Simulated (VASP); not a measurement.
# CrRe3 (Pm-3m) in VASP: single point with LDA

Aim: the single point of CrRe3 with LDA.

All numbers are computed with VASP 6.6.1; they aren't measurements. Logs are shortened: lines on timing, memory, paths and dates and some standing lists are left out, and cuts for length are marked.

**1. The cell of the first run**

It takes space group Pm-3m (No. 221, cubic). The conventional cell has a = 3.864 Å, b = 3.864 Å, c = 3.864 Å, α = 90.00°, β = 90.00°, γ = 90.00°. Cr (site symmetry m-3m) has 12 Re at 2.73 Å within 3.6 Å. Within 3.6 Å of Re (site symmetry 4/mmm) lie 4 Cr at 2.73 Å and 8 Re at 2.73 Å. Re (site symmetry 4/mmm) has 4 Cr at 2.73 Å and 8 Re at 2.73 Å within 3.6 Å.

**2. Single point, LDA, collinear spin, ferromagnetic start**

INCAR

```
PREC = Accurate
ENCUT = 520
EDIFF = 1E-6
ISMEAR = -1
SIGMA = 0.1
LREAL = F
LASPH = T
NELM = 150
ALGO = Normal
ISIF = 2
LWAVE = F
LCHARG = F
ISPIN = 2
MAGMOM = 3 3 0 0 0 0 0 0
LORBIT = 11
LMAXMIX = 4
NBANDS = 47
```

KPOINTS

```
regular mesh
0
Gamma
  7 7 4
```

POSCAR

```
CrRe3
1.0
    3.8635480000      0.0000000000      0.0000000000
    0.0000000000      3.8635480000      0.0000000000
    0.0000000000      0.0000000000      7.7270960000
Cr Re
2 6
Direct
    0.0000000000      0.0000000000      0.0000000000
    0.0000000000      0.0000000000      0.5000000000
    0.0000000000      0.5000000000      0.2500000000
    0.5000000000      0.0000000000      0.2500000000
    0.5000000000      0.5000000000      0.0000000000
    0.0000000000      0.5000000000      0.7500000000
    0.5000000000      0.0000000000      0.7500000000
    0.5000000000      0.5000000000      0.5000000000
```

Potentials or basis: VASP PAW LDA potentials, release 64 (Cr_pv, Re).

Launch:

```bash
$ cat potpaw_LDA.64/Cr_pv/POTCAR potpaw_LDA.64/Re/POTCAR > POTCAR
$ mpirun -np 1 vasp_std > vasp.out
```

OUTCAR:

```text
PREC = Accurate
   ENCUT = 520
   EDIFF = 1E-6
   ISMEAR = -1
   LREAL = F
   LASPH = T
   NELM = 150
   ISIF = 2
   ISPIN = 2
   LORBIT = 11

 ion  position               nearest neighbor table
   1  0.000  0.000  0.000-   3 2.73   4 2.73   5 2.73   6 2.73   7 2.73   3 2.73   5 2.73   6 2.73
                             4 2.73   5 2.73   7 2.73   5 2.73
   2  0.000  0.000  0.500-   3 2.73   4 2.73   6 2.73   7 2.73   8 2.73   3 2.73   6 2.73   8 2.73
                             4 2.73   7 2.73   8 2.73   8 2.73
   3  0.000  0.500  0.250-   1 2.73   2 2.73   4 2.73   5 2.73   8 2.73   1 2.73   2 2.73   4 2.73
                             4 2.73   5 2.73   8 2.73   4 2.73
   4  0.500  0.000  0.250-   1 2.73   2 2.73   3 2.73   5 2.73   8 2.73   3 2.73   5 2.73   8 2.73
                             1 2.73   2 2.73   3 2.73   3 2.73
   5  0.500  0.500  0.000-   1 2.73   3 2.73   4 2.73   6 2.73   7 2.73   1 2.73   4 2.73   7 2.73
                             1 2.73   3 2.73   6 2.73   1 2.73
   6  0.000  0.500  0.750-   1 2.73   2 2.73   5 2.73   7 2.73   8 2.73   1 2.73   2 2.73   7 2.73
                             5 2.73   7 2.73   8 2.73   7 2.73
   7  0.500  0.000  0.750-   1 2.73   2 2.73   5 2.73   6 2.73   8 2.73   5 2.73   6 2.73   8 2.73
                             1 2.73   2 2.73   6 2.73   6 2.73
   8  0.500  0.500  0.500-   2 2.73   3 2.73   4 2.73   6 2.73   7 2.73   2 2.73   4 2.73   7 2.73
                             2 2.73   3 2.73   6 2.73   2 2.73

  LATTYP: Found a simple tetragonal cell.
 ALAT       =     3.8635480000
 C/A-ratio  =     2.0000000000

  Lattice vectors:

 A1 = (   3.8635480000,   0.0000000000,   0.0000000000)
 A2 = (   0.0000000000,   3.8635480000,   0.0000000000)
 A3 = (   0.0000000000,   0.0000000000,   7.7270960000)

Analysis of symmetry for initial positions (statically):
=====================================================================
 Subroutine PRICEL returns following result:

  LATTYP: Found a simple cubic cell.
 ALAT       =     3.8635480000
[... 12 lines left out ...]
 Subroutine GETGRP returns: Found 16 space group operations
 (whereof 16 operations were pure point group operations)
 out of a pool of 16 trial point group operations.

The static configuration has the point symmetry D_4h.

Analysis of symmetry for dynamics (positions and initial velocities):
=====================================================================
 Subroutine PRICEL returns following result:

  LATTYP: Found a simple cubic cell.
 ALAT       =     3.8635480000
[... 12 lines left out ...]
 Subroutine GETGRP returns: Found 16 space group operations
 (whereof 16 operations were pure point group operations)
 out of a pool of 16 trial point group operations.

The dynamic configuration has the point symmetry D_4h.

Analysis of structural, dynamic, and magnetic symmetry:
=====================================================================
 Subroutine PRICEL returns following result:

  LATTYP: Found a simple cubic cell.
 ALAT       =     3.8635480000
[... 12 lines left out ...]
 Subroutine GETGRP returns: Found 16 space group operations
 (whereof 16 operations were pure point group operations)
 out of a pool of 16 trial point group operations.

The overall configuration has the point symmetry D_4h.

 Subroutine INISYM returns: Found 16 space group operations
 (whereof 16 operations are pure point group operations),
 and found     2 'primitive' translations

----------------------------------------------------------------------------------------

                                     Primitive cell

  volume of cell :      57.6712

  direct lattice vectors                    reciprocal lattice vectors
     3.863548000  0.000000000  0.000000000     0.258829449  0.000000000  0.000000000
     0.000000000  3.863548000  0.000000000     0.000000000  0.258829449  0.000000000
     0.000000000  0.000000000  3.863548000     0.000000000  0.000000000  0.258829449

  length of vectors
     3.863548000  3.863548000  3.863548000     0.258829449  0.258829449  0.258829449

  position of ions in fractional coordinates (direct lattice)
     0.000000000  0.000000000  0.000000000
     0.000000000  0.500000000  0.500000000
     0.500000000  0.000000000  0.500000000
     0.500000000  0.500000000  0.000000000

  ion indices of the primitive-cell ions
   primitive index   ion index
                 1           1
                 2           3
                 3           4
                 4           5

----------------------------------------------------------------------------------------

 KPOINTS: regular mesh

Automatic generation of k-mesh.
 Grid dimensions read from file:
 generate k-points for:    7    7    4

 Generating k-lattice:

[... 58 lines left out ...]
   LASPH  =      T    aspherical Exc in radial PAW
   ENCUT  =  520.0 eV  38.22 Ry    6.18 a.u.   7.18  7.18 14.37*2*pi/ulx,y,z
   NELM   =    150;   NELMIN=  2; NELMDL= -5     # of ELM steps
   EDIFF  = 0.1E-05   stopping-criterion for ELM
   LREAL  =      F    real-space projection
   EDIFFG = 0.1E-04   stopping-criterion for IOM
   NSW    =      0    number of steps for IOM
   IBRION =     -1    ionic relax: 0-MD 1-quasi-New 2-CG
   NFREE  =      0    steps in history (QN), initial steepest desc. (CG)
   ISIF   =      2    stress and relaxation
   ISYM   =      2    0-nonsym 1-usesym 2-fastsym
   POTIM  = 0.5000    time-step for ionic-motion
   TEBEG  =    0.0;   TEEND  =   0.0 temperature during run
   PSTRESS=    0.0 pullay stress
   NELECT =      66.0000    total number of electrons
   NUPDOWN=      -1.0000    fix difference up-down
   EMIN   =  10.00;   EMAX   =-10.00  energy-range for DOS
   EFERMI =   0.00;   METHOD = LEGACY
   ISMEAR =    -1;   SIGMA  =   0.10  broadening in eV -4-tet -1-fermi 0-gaus
   EFERMI_NEDOS =   21; number of points for ismear=-14 and -15
   IALGO  =     38    algorithm
   IMIX   =      4    mixing-type and parameters
     AMIX     =   0.40;   BMIX     =  1.00
     AMIX_MAG =   1.60;   BMIX_MAG =  1.00
  volume/ion in A,a.u.               =      14.42        97.30
  Fermi-wavevector in a.u.,A,eV,Ry     =   1.359126  2.568376 25.133014  1.847224
  Thomas-Fermi vector in A             =   2.485901
   LORBIT       =     11    0 simple, 1 ext, 2 COOP (PROOUT), +10 PAW based schemes
   GGA     = CA    functional components
   LHFCALC =     F    Hartree Fock is set to
   AEXX    =    0.0000 exact exchange contribution
   IVDW    =     0    specifies the selected vdW correction
   LEPSILON=     F    determine dielectric tensor
   LRPA    =     F    only Hartree local field effects (RPA)
 spin polarized calculation
  energy-cutoff  :      520.00
  volume of cell :      115.34
 maximum number of plane-waves:      3123
 NGX is ok and might be reduce to    30

 number of electron      65.9999995 magnetization       0.0154465

 number of electron      65.9999995 magnetization      -0.0005759

 Free energy of the ion-electron system (eV)
  ---------------------------------------------------
  ext. energy  EPLUGINS =         0.00000000
  ---------------------------------------------------
  free energy    TOTEN  =      -102.46684517 eV

  energy without entropy =     -102.21386680  energy(sigma->0) =     -102.34035599

 E-fermi :   8.1374     XC(G=0): -13.6762

 val. band max:        8.1366056443   @ k =   0.1429   0.1429   0.0000
 cond. band min:       8.1655923858   @ k =   0.2857   0.2857   0.5000
 fundamental gap:      0.0289867415
 Fermi energy:         8.1373887281

 spin component 1

 k-point     1 :       0.0000    0.0000    0.0000
  band No.  band energies     occupation
      1     -34.3543      1.00000
      2     -34.3485      1.00000
      3     -34.3485      1.00000
      4     -34.3460      1.00000
      5     -34.3460      1.00000
      6     -34.3439      1.00000
[... 1141 lines left out ...]
     44      10.4670      0.00000
     45      10.7539      0.00000

 [... further k-points ...]

 spin component 2

 k-point     1 :       0.0000    0.0000    0.0000
  band No.  band energies     occupation
      1     -34.3546      1.00000
      2     -34.3488      1.00000
      3     -34.3488      1.00000
      4     -34.3462      1.00000
      5     -34.3462      1.00000
      6     -34.3442      1.00000
[... 1141 lines left out ...]
     44      10.4671      0.00000
     45      10.7538      0.00000

 [... further k-points ...]

 [bands above 45 left out]

------------------------ aborting loop because EDIFF is reached ----------------------------------------

  FORCE on cell =-STRESS in cart. coord.  units (eV):
  Direction    XX          YY          ZZ          XY          YZ          ZX
  --------------------------------------------------------------------------------------
  -------------------------------------------------------------------------------------
  Total      -12.4383543    -12.4383543    -12.2665837      0.0000000     -0.0000000      0.0000000
  in kB     -172.7764614   -172.7764614   -170.3904611      0.0000000     -0.0000000      0.0000000
  external PRESSURE =    -171.9811280 kB  Pullay stress =       0.0000000 kB

 VOLUME and BASIS-vectors are now :
 -----------------------------------------------------------------------------
  energy-cutoff  :      520.00
  volume of cell :      115.34
      direct lattice vectors                 reciprocal lattice vectors
     3.863548000  0.000000000  0.000000000     0.258829449  0.000000000  0.000000000
     0.000000000  3.863548000  0.000000000     0.000000000  0.258829449  0.000000000
     0.000000000  0.000000000  7.727096000     0.000000000  0.000000000  0.129414724

 POSITION                                       TOTAL-FORCE (eV/Angst)
 -----------------------------------------------------------------------------------
      0.00000      0.00000      0.00000        -0.000000     -0.000000      0.000000
      0.00000      0.00000      3.86355        -0.000000     -0.000000      0.000000
      0.00000      1.93177      1.93177         0.000000     -0.000000      0.000000
      1.93177      0.00000      1.93177        -0.000000      0.000000      0.000000
      1.93177      1.93177      0.00000        -0.000000     -0.000000      0.000000
      0.00000      1.93177      5.79532         0.000000     -0.000000      0.000000
      1.93177      0.00000      5.79532        -0.000000      0.000000      0.000000
      1.93177      1.93177      3.86355         0.000000      0.000000     -0.000000
 -----------------------------------------------------------------------------------
    total drift:                                0.000000      0.000000      0.000000

  FREE ENERGIE OF THE ION-ELECTRON SYSTEM (eV)
  ---------------------------------------------------
  free  energy   TOTEN  =      -102.4668451732 eV

  energy  without entropy=     -102.2138668029  energy(sigma->0) =     -102.34035599

 total charge

# of ion       s       p       d       tot
------------------------------------------
    1        0.366   6.360   4.182  10.908
    2        0.366   6.360   4.182  10.908
    3        0.631   0.636   4.838   6.105
    4        0.631   0.636   4.838   6.105
    5        0.632   0.636   4.838   6.106
    6        0.631   0.636   4.838   6.105
    7        0.631   0.636   4.838   6.105
    8        0.632   0.636   4.838   6.106
--------------------------------------------------
tot          4.521  16.534  37.394  58.449

 magnetization (x)

# of ion       s       p       d       tot
------------------------------------------
    1        0.000  -0.000  -0.000  -0.000
    2        0.000  -0.000  -0.000  -0.000
    3        0.000   0.000   0.000   0.000
    4        0.000   0.000   0.000   0.000
    5        0.000   0.000   0.000   0.000
    6        0.000   0.000   0.000   0.000
    7        0.000   0.000   0.000   0.000
    8        0.000   0.000   0.000   0.000
--------------------------------------------------
tot          0.000  -0.000  -0.000  -0.000
```

Wall time 15 min (1 thread of Intel Xeon 8481C, shared host); peak memory 0.36 GiB.

What came out:

* Free energy: -102.4668 eV
* Pressure: -17.2 GPa
* Band gap on the k mesh: zero (filled and empty bands overlap)
* Net moment: 0.00 μB per cell
* Valence electrons inside the program's atomic spheres: Cr 10.91; Re 6.11

Stress tensor (GPa, compression positive):
```
-17.28   0.00   0.00
  0.00 -17.28   0.00
  0.00   0.00 -17.04
```

Levels at points of the mesh, in eV from the Fermi level:
Spin up:
| k point | band 28 | band 29 | band 30 | band 31 | band 32 | band 33 | band 34 | band 35 | band 36 | band 37 |
| --- | --- | --- | --- | --- | --- | --- | --- | --- | --- | --- |
| (0.00, 0.00, 0.00) | -0.78 | 0.44 | 0.49 | 0.49 | 0.59 | 0.61 | 0.61 | 1.12 | 1.12 | 1.67 |
| (0.00, 0.00, 0.50) | 0.09 | 0.09 | 0.09 | 0.43 | 0.43 | 0.74 | 0.74 | 1.30 | 1.30 | 1.74 |
Spin down:
| k point | band 30 | band 31 | band 32 | band 33 | band 34 | band 35 |
| --- | --- | --- | --- | --- | --- | --- |
| (0.00, 0.00, 0.00) | 0.49 | 0.49 | 0.59 | 0.61 | 0.61 | 1.12 |
| (0.00, 0.00, 0.50) | 0.09 | 0.43 | 0.43 | 0.74 | 0.74 | 1.30 |

Caveat: the cell stands under tension; the moments typed at the start vanished in this run; spin-orbit coupling is left out, which moves the levels of the heavy elements.

The gap in the log of VASP goes by the Fermi energy; the results here count the filled bands.